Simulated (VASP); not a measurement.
Set up this calculation in VASP 6.6.1, as the native input.

- Task: single point
- Functional: PBE
- Potentials or basis: VASP PAW PBE potentials, release 64 (Mg, Zr_sv, H)
- Cutoff: 520 eV
- k mesh: 6 × 6 × 4
- Occupations: gaussian, width 0.1 eV
- Spin: no spin polarisation
- Dipole correction: no
- Further INCAR settings: ALGO = Normal; EDIFF = 1e-06; NBANDS = 18

The structure of MgZrH5 lies in POSCAR:

```
MgZrH5
1.0
    3.2516519700      0.0000000000      0.0000000000
    0.0000000000      3.2516519700      0.0000000000
    0.0000000000      0.0000000000      5.8509846700
Mg Zr H
1 1 5
Direct
    0.5000000000      0.5000000000      0.0000000000
    0.0000000000      0.0000000000      0.5000000000
    0.0000000000      0.5000000000      0.3029820900
    0.0000000000      0.5000000000      0.6970179100
    0.5000000000      0.0000000000      0.3029820900
    0.5000000000      0.0000000000      0.6970179100
    0.0000000000      0.0000000000      0.0000000000
```

The cell was generated, and may not be a known phase.

These files were run (other wordings do the same):

INCAR

```
  ALGO = Normal
  EDIFF = 1E-6
  ENCUT = 520
  GGA = PE
  ISIF = 2
  ISMEAR = 0
  LASPH = T
  LCHARG = T
  LELF = T
  LREAL = F
  LVHAR = T
  LWAVE = F
  NBANDS = 18
  NELM = 80
  PREC = Accurate
  SIGMA = 0.1
```

KPOINTS

```
k-points
0
Gamma
  6 6 4
```

Potentials or basis: VASP PAW PBE potentials, release 64 (Mg, Zr_sv, H).

The run is started by

```sh
$ cat potpaw_PBE.64/Mg/POTCAR potpaw_PBE.64/Zr_sv/POTCAR potpaw_PBE.64/H/POTCAR > POTCAR
$ mpirun -np 1 vasp_std > vasp.out
```

Results of the run:

```json
{
  "Pressure": "-2.1 GPa",
  "Largest force": "0.534 eV/Å",
  "Band gap on the k mesh": "zero (an odd number of electrons rules out a gap without spin polarisation)"
}
```

Caveat: the stress differs along the axes, from -9 to 1 GPa; an odd number of electrons without spin polarisation forces a metal; a magnetic or distorted state may lie lower.

Wall time 70 s on 1 thread of Intel Xeon 8259CL (shared host), peak memory 0.16 GiB.
